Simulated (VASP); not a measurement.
# TiSi6Mo (Pm-3) in VASP: further runs

Runs on TiSi6Mo. Level: PBE. Tasks: single point.

All numbers are computed with VASP 6.6.1; they aren't measurements. Logs are shortened: lines on timing, memory, paths and dates and some standing lists are left out, and cuts for length are marked.

### 1 The cell of the first run

Symmetry: Pm-3, No. 200, cubic system. The conventional cell has a = 4.847 Å, b = 4.847 Å, c = 4.847 Å, α = 90.00°, β = 90.00°, γ = 90.00°. Within 3.6 Å of Ti (site symmetry m-3) lie 12 Si at 2.70 Å. Si (site symmetry mm2) has 10 Si at 2.40 to 2.97 Å and 2 Ti at 2.70 Å and 2 Mo at 2.71 Å within 3.2 Å. Within 3.6 Å of Mo (site symmetry m-3) lie 12 Si at 2.71 Å.

The cell was generated, and may not be a known phase.

### 2 Single point, PBE

INCAR reads:

```
PREC = Accurate
ENCUT = 500
EDIFF = 1E-6
ISMEAR = 0
SIGMA = 0.2
LREAL = False
LASPH = True
NELM = 120
ALGO = Normal
ISIF = 2
LWAVE = False
LCHARG = False
GGA = PE
NBANDS = 35
GGA_COMPAT = False
```

KPOINTS reads:

```
Automatic mesh
0
Gamma
  3 3 3
```

POSCAR reads:

```
TiSi6Mo
1.0
    4.8472063905      0.0000000000      0.0000000000
    0.0000000000      4.8472063905      0.0000000000
    0.0000000000      0.0000000000      4.8472063905
Ti Si Mo
1 6 1
Direct
    0.0000000000      0.0000000000      0.0000000000
    0.0000000000      0.5000000000      0.7521808838
    0.5000000000      0.2478191162      0.0000000000
    0.7521808838      0.0000000000      0.5000000000
    0.0000000000      0.5000000000      0.2478191162
    0.5000000000      0.7521808838      0.0000000000
    0.2478191162      0.0000000000      0.5000000000
    0.5000000000      0.5000000000      0.5000000000
```

Potentials or basis: VASP PAW PBE potentials, release 64 (Ti_sv, Si, Mo_sv).

Launch:

```
$ cat potpaw_PBE.64/Ti_sv/POTCAR potpaw_PBE.64/Si/POTCAR potpaw_PBE.64/Mo_sv/POTCAR > POTCAR
$ mpirun -np 1 vasp_std > vasp.out
```

OUTCAR:

```text
PREC = Accurate
   ENCUT = 500
   EDIFF = 1E-6
   ISMEAR = 0
   LREAL = False
   LASPH = True
   NELM = 120
   ISIF = 2
   GGA = PE

 ion  position               nearest neighbor table
   1  0.000  0.000  0.000-   2 2.70   3 2.70   4 2.70   5 2.70   6 2.70   7 2.70   4 2.70   7 2.70
                             2 2.70   5 2.70   3 2.70   6 2.70
   2  0.000  0.500  0.752-   5 2.40   5 2.44   1 2.70   1 2.70   8 2.71   8 2.71   4 2.97   3 2.97
                             6 2.97   4 2.97   7 2.97   3 2.97   6 2.97   7 2.97
   3  0.500  0.248  0.000-   6 2.40   6 2.44   1 2.70   1 2.70   8 2.71   8 2.71   7 2.97   4 2.97
                             4 2.97   7 2.97   5 2.97   2 2.97   2 2.97   5 2.97
   4  0.752  0.000  0.500-   7 2.40   7 2.44   1 2.70   1 2.70   8 2.71   8 2.71   3 2.97   5 2.97
                             3 2.97   6 2.97   2 2.97   5 2.97   6 2.97   2 2.97
   5  0.000  0.500  0.248-   2 2.40   2 2.44   1 2.70   1 2.70   8 2.71   8 2.71   7 2.97   3 2.97
                             4 2.97   4 2.97   7 2.97   3 2.97   6 2.97   6 2.97
   6  0.500  0.752  0.000-   3 2.40   3 2.44   1 2.70   1 2.70   8 2.71   8 2.71   2 2.97   4 2.97
                             7 2.97   4 2.97   5 2.97   7 2.97   2 2.97   5 2.97
   7  0.248  0.000  0.500-   4 2.40   4 2.44   1 2.70   1 2.70   8 2.71   8 2.71   6 2.97   3 2.97
                             2 2.97   3 2.97   6 2.97   2 2.97   5 2.97   5 2.97
   8  0.500  0.500  0.500-   2 2.71   3 2.71   4 2.71   5 2.71   6 2.71   7 2.71   3 2.71   6 2.71
                             4 2.71   7 2.71   2 2.71   5 2.71

  LATTYP: Found a simple cubic cell.
 ALAT       =     4.8472063905

  Lattice vectors:

 A1 = (   4.8472063905,   0.0000000000,   0.0000000000)
 A2 = (   0.0000000000,   4.8472063905,   0.0000000000)
 A3 = (   0.0000000000,   0.0000000000,   4.8472063905)

Analysis of symmetry for initial positions (statically):
=====================================================================
 Subroutine PRICEL returns:
 Original cell was already a primitive cell.

 Routine SETGRP: Setting up the symmetry group for a
 simple cubic supercell.

 Subroutine GETGRP returns: Found 24 space group operations
 (whereof 24 operations were pure point group operations)
 out of a pool of 48 trial point group operations.

The static configuration has the point symmetry T_h .

Analysis of symmetry for dynamics (positions and initial velocities):
=====================================================================
 Subroutine PRICEL returns:
 Original cell was already a primitive cell.

 Routine SETGRP: Setting up the symmetry group for a
 simple cubic supercell.

 Subroutine GETGRP returns: Found 24 space group operations
 (whereof 24 operations were pure point group operations)
 out of a pool of 48 trial point group operations.

The dynamic configuration has the point symmetry T_h .

 Subroutine INISYM returns: Found 24 space group operations
 (whereof 24 operations are pure point group operations),
 and found     1 'primitive' translations

----------------------------------------------------------------------------------------

                                     Primitive cell

  volume of cell :     113.8871

  direct lattice vectors                    reciprocal lattice vectors
     4.847206391  0.000000000  0.000000000     0.206304399  0.000000000  0.000000000
     0.000000000  4.847206391  0.000000000     0.000000000  0.206304399  0.000000000
     0.000000000  0.000000000  4.847206391     0.000000000  0.000000000  0.206304399

  length of vectors
     4.847206391  4.847206391  4.847206391     0.206304399  0.206304399  0.206304399

  position of ions in fractional coordinates (direct lattice)
     0.000000000  0.000000000  0.000000000
     0.000000000  0.500000000  0.752180884
     0.500000000  0.247819116  0.000000000
     0.752180884  0.000000000  0.500000000
     0.000000000  0.500000000  0.247819116
     0.500000000  0.752180884  0.000000000
     0.247819116  0.000000000  0.500000000
     0.500000000  0.500000000  0.500000000

  ion indices of the primitive-cell ions
   primitive index   ion index
                 1           1
                 2           2
                 3           3
                 4           4
                 5           5
                 6           6
                 7           7
                 8           8

----------------------------------------------------------------------------------------

 KPOINTS: Automatic mesh

Automatic generation of k-mesh.
 Grid dimensions read from file:
 generate k-points for:    3    3    3

 Generating k-lattice:

  Cartesian coordinates                     Fractional coordinates (reciprocal lattice)
     0.068768133  0.000000000  0.000000000     0.333333333  0.000000000  0.000000000
     0.000000000  0.068768133  0.000000000     0.000000000  0.333333333  0.000000000
     0.000000000  0.000000000  0.068768133     0.000000000  0.000000000  0.333333333

  Length of vectors
     0.068768133  0.068768133  0.068768133

  Shift w.r.t. Gamma in fractional coordinates (k-lattice)
     0.000000000  0.000000000  0.000000000

 Subroutine IBZKPT returns following result:
 ===========================================

 Found      4 irreducible k-points:

 Following reciprocal coordinates:
            Coordinates               Weight
  0.000000  0.000000  0.000000      1.000000
  0.333333  0.000000  0.000000      6.000000
  0.333333  0.333333  0.000000     12.000000
  0.333333  0.333333  0.333333      8.000000
   k-points           NKPTS =      4   k-points in BZ     NKDIM =      4   number of bands    NBANDS=     35
   number of dos      NEDOS =    301   number of ions     NIONS =      8
   total plane-waves  NPLWV =  46656
   dimension x,y,z NGX =    36 NGY =   36 NGZ =   36
   dimension x,y,z NGXF=    72 NGYF=   72 NGZF=   72
   ions per type =               1   6   1
   NGX,Y,Z   is equivalent  to a cutoff of  12.35, 12.35, 12.35 a.u.
   NGXF,Y,Z  is equivalent  to a cutoff of  24.69, 24.69, 24.69 a.u.
 SYSTEM =  unknown system
   PREC   = accura    normal or accurate (medium, high low for compatibility)
   ISTART =      0    job   : 0-new  1-cont  2-samecut
   ICHARG =      2    charge: 1-file 2-atom 10-const
   ISPIN  =      1    spin polarized calculation?
   LNONCOLLINEAR =      F non collinear calculations
   LSORBIT =      F    spin-orbit coupling
   LASPH  =      T    aspherical Exc in radial PAW
   ENCUT  =  500.0 eV  36.75 Ry    6.06 a.u.   8.84  8.84  8.84*2*pi/ulx,y,z
   NELM   =    120;   NELMIN=  2; NELMDL= -5     # of ELM steps
   EDIFF  = 0.1E-05   stopping-criterion for ELM
   LREAL  =      F    real-space projection
   EDIFFG = 0.1E-04   stopping-criterion for IOM
   NSW    =      0    number of steps for IOM
   IBRION =     -1    ionic relax: 0-MD 1-quasi-New 2-CG
   NFREE  =      0    steps in history (QN), initial steepest desc. (CG)
   ISIF   =      2    stress and relaxation
   ISYM   =      2    0-nonsym 1-usesym 2-fastsym
   POTIM  = 0.5000    time-step for ionic-motion
   TEBEG  =    0.0;   TEEND  =   0.0 temperature during run
   PSTRESS=    0.0 pullay stress
   NELECT =      50.0000    total number of electrons
   NUPDOWN=      -1.0000    fix difference up-down
   EMIN   =  10.00;   EMAX   =-10.00  energy-range for DOS
   EFERMI =   0.00;   METHOD = LEGACY
   ISMEAR =     0;   SIGMA  =   0.20  broadening in eV -4-tet -1-fermi 0-gaus
   EFERMI_NEDOS =   21; number of points for ismear=-14 and -15
   IALGO  =     38    algorithm
   IMIX   =      4    mixing-type and parameters
     AMIX     =   0.40;   BMIX     =  1.00
     AMIX_MAG =   1.60;   BMIX_MAG =  1.00
  volume/ion in A,a.u.               =      14.24        96.07
  Fermi-wavevector in a.u.,A,eV,Ry     =   1.244247  2.351286 21.063873  1.548151
  Thomas-Fermi vector in A             =   2.378522
   LORBIT       =      0    0 simple, 1 ext, 2 COOP (PROOUT), +10 PAW based schemes
   GGA     = PE    functional components
   LHFCALC =     F    Hartree Fock is set to
   AEXX    =    0.0000 exact exchange contribution
   IVDW    =     0    specifies the selected vdW correction
   LEPSILON=     F    determine dielectric tensor
   LRPA    =     F    only Hartree local field effects (RPA)
 non-spin polarized calculation
 Gauss-broadening in eV      SIGMA  =   0.20
  energy-cutoff  :      500.00
  volume of cell :      113.89
 maximum number of plane-waves:      2945
 NGX is ok and might be reduce to    36
   NGX = 17   NGY = 17   NGZ = 17

 number of electron      50.0000004 magnetization

 Free energy of the ion-electron system (eV)
  ---------------------------------------------------
  ext. energy  EPLUGINS =         0.00000000
  ---------------------------------------------------
  free energy    TOTEN  =       -51.03449991 eV

  energy without entropy =      -50.86543459  energy(sigma->0) =      -50.94996725

 E-fermi :  10.6971     XC(G=0): -11.7359

 val. band max:       10.6346733663   @ k =   0.3333   0.3333   0.0000
 cond. band min:      10.7212488247   @ k =   0.3333   0.0000   0.0000
 fundamental gap:      0.0865754584
 Fermi energy:        10.6971097957

 k-point     1 :       0.0000    0.0000    0.0000
  band No.  band energies     occupation
      1     -50.0498      2.00000
      2     -45.6019      2.00000
      3     -24.2060      2.00000
      4     -24.2060      2.00000
      5     -24.2060      2.00000
      6     -21.9285      2.00000
[... 27 lines left out ...]
     34      16.1861      0.00000
     35      16.2661      0.00000

 k-point     2 :       0.3333    0.0000    0.0000
  band No.  band energies     occupation
      1     -50.0497      2.00000
      2     -45.6019      2.00000
      3     -24.2088      2.00000
      4     -24.2059      2.00000
      5     -24.2058      2.00000
      6     -21.9310      2.00000
[... 27 lines left out ...]
     34      14.2470      0.00000
     35      14.4269      0.00000

 k-point     3 :       0.3333    0.3333    0.0000
  band No.  band energies     occupation
      1     -50.0497      2.00000
      2     -45.6018      2.00000
      3     -24.2086      2.00000
      4     -24.2085      2.00000
      5     -24.2056      2.00000
      6     -21.9308      2.00000
[... 27 lines left out ...]
     34      14.1548      0.00000
     35      15.1668      0.00000

 k-point     4 :       0.3333    0.3333    0.3333
  band No.  band energies     occupation
      1     -50.0497      2.00000
      2     -45.6018      2.00000
      3     -24.2084      2.00000
      4     -24.2083      2.00000
      5     -24.2083      2.00000
      6     -21.9306      2.00000
[... 27 lines left out ...]
     34      14.8209      0.00000
     35      15.0915      0.00000

------------------------ aborting loop because EDIFF is reached ----------------------------------------

  FORCE on cell =-STRESS in cart. coord.  units (eV):
  Direction    XX          YY          ZZ          XY          YZ          ZX
  --------------------------------------------------------------------------------------
  -------------------------------------------------------------------------------------
  Total        0.0211956      0.0211956      0.0211956     -0.0000000      0.0000000      0.0000000
  in kB        0.2981817      0.2981817      0.2981817     -0.0000000      0.0000000      0.0000000
  external PRESSURE =       0.2981817 kB  Pullay stress =       0.0000000 kB

 VOLUME and BASIS-vectors are now :
 -----------------------------------------------------------------------------
  energy-cutoff  :      500.00
  volume of cell :      113.89
      direct lattice vectors                 reciprocal lattice vectors
     4.847206391  0.000000000  0.000000000     0.206304399  0.000000000  0.000000000
     0.000000000  4.847206391  0.000000000     0.000000000  0.206304399  0.000000000
     0.000000000  0.000000000  4.847206391     0.000000000  0.000000000  0.206304399

 POSITION                                       TOTAL-FORCE (eV/Angst)
 -----------------------------------------------------------------------------------
      0.00000      0.00000      0.00000         0.000000      0.000000      0.000000
      0.00000      2.42360      3.64598         0.000000     -0.000000      0.032022
      2.42360      1.20123      0.00000         0.000000     -0.032022     -0.000000
      3.64598      0.00000      2.42360         0.032022     -0.000000     -0.000000
      0.00000      2.42360      1.20123         0.000000      0.000000     -0.032022
      2.42360      3.64598      0.00000         0.000000      0.032022      0.000000
      1.20123      0.00000      2.42360        -0.032022      0.000000      0.000000
      2.42360      2.42360      2.42360         0.000000      0.000000      0.000000
 -----------------------------------------------------------------------------------
    total drift:                                0.000000      0.000000      0.000000

  FREE ENERGIE OF THE ION-ELECTRON SYSTEM (eV)
  ---------------------------------------------------
  free  energy   TOTEN  =       -51.0344999139 eV

  energy  without entropy=      -50.8654345939  energy(sigma->0) =      -50.94996725
```

Wall time 18 s (1 thread of Intel Xeon (Emerald Rapids), shared host); peak memory 0.21 GiB.

Results:

| Quantity | Value |
| --- | --- |
| Free energy | -51.0345 eV |
| Pressure | 0.0 GPa |
| Largest force | 0.032 eV/Å |
| Band gap on the k mesh | zero (bands 25 and 26 overlap by 0.34 eV) |

Forces on the atoms (eV/Å):
```
Ti   0.000  0.000  0.000
Si   0.000  0.000  0.032
Si   0.000 -0.032  0.000
Si   0.032  0.000  0.000
Si   0.000  0.000 -0.032
Si   0.000  0.032  0.000
Si  -0.032  0.000  0.000
Mo   0.000  0.000  0.000
```

Caveat: the k points lie up to 0.43 Å⁻¹ apart.

### 3 Single point, PBE

INCAR reads:

```
ALGO = Normal ; EDIFF = 1E-6
ENCUT = 500 ; GGA = PE
GGA_COMPAT = F ; ISIF = 2
ISMEAR = 0 ; LASPH = T
LCHARG = F ; LREAL = F
LWAVE = F ; NBANDS = 35
NELM = 120 ; PREC = Accurate
SIGMA = 0.2
```

KPOINTS reads:

```
k-points
0
Gamma
  3 3 3
```

POSCAR reads:

```
TiSi6Mo
1.0
    4.8473421613      0.0000000000      0.0000000000
    0.0000000000      4.8473421613      0.0000000000
    0.0000000000      0.0000000000      4.8473421613
Ti Si Mo
1 6 1
Direct
    0.5000000000      0.5000000000      0.5000000000
    0.0000000000      0.5000000000      0.7477823271
    0.5000000000      0.2522176729      0.0000000000
    0.7477823271      0.0000000000      0.5000000000
    0.0000000000      0.5000000000      0.2522176729
    0.5000000000      0.7477823271      0.0000000000
    0.2522176729      0.0000000000      0.5000000000
    0.0000000000      0.0000000000      0.0000000000
```

Potentials or basis: VASP PAW PBE potentials, release 64 (Ti_sv, Si, Mo_sv).

Launch:

```
$ cat potpaw_PBE.64/Ti_sv/POTCAR potpaw_PBE.64/Si/POTCAR potpaw_PBE.64/Mo_sv/POTCAR > POTCAR
$ mpirun -np 1 vasp_std > vasp.out
```

It took 27 s on 1 thread of Intel Xeon 8481C, shared host; peak memory 0.21 GiB.

It converged, with:

```
Free energy            : -51.0345 eV
Pressure               : 0.0 GPa
Largest force          : 0.028 eV/Å
Band gap on the k mesh : zero (bands 25 and 26 overlap by 0.34 eV)
```

Forces on the atoms (eV/Å):
```
Ti   0.000  0.000  0.000
Si   0.000  0.000 -0.028
Si   0.000  0.028  0.000
Si  -0.028  0.000  0.000
Si   0.000  0.000  0.028
Si   0.000 -0.028  0.000
Si   0.028  0.000  0.000
Mo   0.000  0.000  0.000
```

Levels at points of the mesh, in eV from the Fermi level:
```
           k point  band 22  band 23  band 24  band 25  band 26  band 27  band 28  band 29
(0.00, 0.00, 0.00)    -2.01    -2.01    -0.31    -0.31    -0.31     0.78     0.78     0.78
```

Caveat: the k points lie up to 0.43 Å⁻¹ apart.

The gap in the log of VASP goes by the Fermi energy; the results here count the filled bands.